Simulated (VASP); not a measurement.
Here is a VASP 6.6.1 calculation.

File INCAR:

```
SYSTEM = Ho3O
  PREC = Accurate
  ENCUT = 600
  EDIFF = 1E-7
  ISMEAR = 0
  SIGMA = 0.1
  LREAL = .False.
  LASPH = .True.
  NELM = 200
  ALGO = Normal
  ISIF = 3
  LWAVE = .False.
  LCHARG = .False.
  GGA = PE
  IBRION = 2
  NSW = 90
  EDIFFG = -0.04
  GGA_COMPAT = .False.
  NELMIN = 4
  LMAXMIX = 6
```

Contents of KPOINTS:

```
regular mesh
0
Gamma
  4 4 4
  0 0 0
```

Contents of POSCAR:

```
Ho3O
1.0
    0.0000000000      3.8776978400      3.8776978400
    3.8776978400      0.0000000000      3.8776978400
    3.8776978400      3.8776978400      0.0000000000
Ho O
6 2
Direct
    0.8322928000      0.1677072000      0.1677072000
    0.1677072000      0.8322928000      0.8322928000
    0.1677072000      0.8322928000      0.1677072000
    0.8322928000      0.1677072000      0.8322928000
    0.1677072000      0.1677072000      0.8322928000
    0.8322928000      0.8322928000      0.1677072000
    0.2500000000      0.2500000000      0.2500000000
    0.7500000000      0.7500000000      0.7500000000
```

Potentials or basis: VASP PAW PBE potentials, release 64 (Ho_3, O), 4f in core.

Run with:

```sh
$ cat potpaw_PBE.64/Ho_3/POTCAR potpaw_PBE.64/O/POTCAR > POTCAR
$ mpirun -np 1 vasp_std > vasp.out
```

(1) Estimate the band gap on the k mesh.

(2) Predict the relaxed cell.

(3) What does it give for the space group after relaxing (to 0.1 Å)?

## Answers

(1) zero (bands 33 and 34 overlap by 1.28 eV).

(2) a = 6.453 Å, b = 6.453 Å, c = 6.453 Å, α = 60.00°, β = 60.00°, γ = 60.00°.

(3) Pm-3m (No. 221).

Caveat: spin-orbit coupling is left out, which moves the levels of the heavy elements; the 4f electrons are frozen in the core, so they carry no moment and show no levels; the run has no spin polarisation.

Timing: the PBE cell relaxation behind this (8 atoms in its input) took 27 min on one MPI rank of AMD EPYC 9R45 (Zen 5). The host was shared with other jobs.
